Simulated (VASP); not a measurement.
**CoO: single point with PBEsol+U**

CoO:

```
Co O
1.0
    -1.50800    1.50800    2.10725
     3.01600   -3.01600    4.21450
     1.50800    1.50800   -2.10725
Co O
2 2
Direct
  0.00000 0.00000 0.00000
  0.00000 0.50000 0.00000
  0.50000 0.25000 0.00000
  0.50000 0.75000 0.00000
```

```json
{
 "Program": "VASP 6.6.1",
 "Task": "single point",
 "Functional": "PBEsol",
 "Potentials or basis": "VASP PAW PBE potentials, release 64 (Co, O)",
 "Cutoff": "600 eV",
 "k mesh": "10 × 10 × 10",
 "Occupations": "gaussian, width 0.05 eV",
 "Spin": "no spin polarisation",
 "Hubbard terms": "Co d U = 4.0 eV",
 "Dipole correction": "no",
 "Further INCAR settings": "ALGO = Normal; EDIFF = 1e-06; NBANDS = 23"
}
```

```yaml
Pressure: -28.5 GPa
Band_gap_on_the_k_mesh: zero (bands 15 and 16 overlap by 1.38 eV)
```

Stress tensor (GPa, compression positive):
```
-27.86   0.00   0.03
  0.00 -27.87   0.00
  0.03   0.00 -29.91
```

Levels at points of the mesh, in eV from the Fermi level:
```csv
k point,band 13,band 14,band 15,band 16,band 17,band 18
"(0.00, 0.00, 0.00)",-2.26,-1.86,-0.99,-0.89,1.15,1.54
"(0.50, 0.00, 0.00)",-2.07,-1.86,-0.50,-0.07,1.54,1.69
"(0.00, 0.50, 0.00)",-2.44,-2.44,0.46,0.46,0.58,0.58
"(0.50, 0.50, 0.00)",-1.97,-1.97,0.49,0.49,0.61,0.61
"(0.50, 0.00, 0.50)",-2.17,-1.86,-0.54,0.00,1.54,1.69
"(0.50, 0.50, 0.50)",-2.02,-2.02,0.49,0.49,0.60,0.60
```

Eigenvalues of the final occupation matrices:
| site | spin | trace | eigenvalues |
| --- | --- | --- | --- |
| site 1 d | 1 | 3.69 | 0.37 0.44 0.96 0.96 0.96 |
| site 1 d | 2 | 3.69 | 0.37 0.44 0.96 0.96 0.96 |
| site 2 d | 1 | 3.69 | 0.37 0.44 0.96 0.96 0.96 |
| site 2 d | 2 | 3.69 | 0.37 0.44 0.96 0.96 0.96 |

It took 8.6 min on 1 thread of AMD EPYC 7R13 (shared host), peak memory 0.38 GiB.

Caveat: the cell stands under tension; the PAW data sets were made with another functional, which shifts forces and pressure a little; the run has no spin polarisation; U without spin polarisation on a metal has little footing. Spin polarisation is off, so any magnetic state and its effect on volume and gap are missing.
